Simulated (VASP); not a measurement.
A run of VASP 6.6.1:

Contents of INCAR:

```
SYSTEM = Au16C
PREC = Accurate
ENCUT = 520
EDIFF = 1E-7
ISMEAR = -1
SIGMA = 1.0
LREAL = .FALSE.
LASPH = .TRUE.
NELM = 120
ALGO = Normal
ISIF = 2
LWAVE = .FALSE.
LCHARG = .FALSE.
GGA = PE
IBRION = 2
NSW = 90
EDIFFG = -0.02
GGA_COMPAT = .FALSE.
NELMIN = 4
KPAR = 4
```

File KPOINTS:

```
regular mesh
0
G
  3 3 3
  0 0 0
```

Contents of POSCAR:

```
Au16C
1.0
   -4.2416461500      4.2416461500      4.2416461500
    4.2416461500     -4.2416461500      4.2416461500
    4.2416461500      4.2416461500     -4.2416461500
Au C
16 1
Direct
    0.0000000000      0.0000000000      0.0000000000
    0.0000000000      0.2500000000      0.7500000000
    0.0000000000      0.5000000000      0.5000000000
    0.0000000000      0.7500000000      0.2500000000
    0.2500000000      0.0000000000      0.7500000000
    0.2500000000      0.2500000000      0.5000000000
    0.2500000000      0.5000000000      0.2500000000
    0.2500000000      0.7500000000      0.0000000000
    0.5000000000      0.0000000000      0.5000000000
    0.5000000000      0.2500000000      0.2500000000
    0.5000000000      0.5000000000      0.0000000000
    0.5000000000      0.7500000000      0.7500000000
    0.7500000000      0.0000000000      0.2500000000
    0.7500000000      0.2500000000      0.0000000000
    0.7500000000      0.5000000000      0.7500000000
    0.7500000000      0.7500000000      0.5000000000
    0.5000000000      0.5000000000      0.5000000000
```

Potentials or basis: VASP PAW PBE potentials, release 64 (Au, C).

Command:

```bash
$ cat potpaw_PBE.64/Au/POTCAR potpaw_PBE.64/C/POTCAR > POTCAR
$ mpirun -np 4 vasp_std > vasp.out
```

Hardware: 4 MPI ranks on Intel(R) Xeon(R) Platinum 8375C CPU @ 2.90GHz (Ice Lake) (shared host).

Question: Estimate the wall time of this run.

Answer: Wall time 5.8 min on 4 MPI ranks on Intel(R) Xeon(R) Platinum 8375C CPU @ 2.90GHz (Ice Lake), with other jobs on the host, peak memory 0.52 GiB a rank. Counts: scf iterations 89, k points 4, ion steps 4.
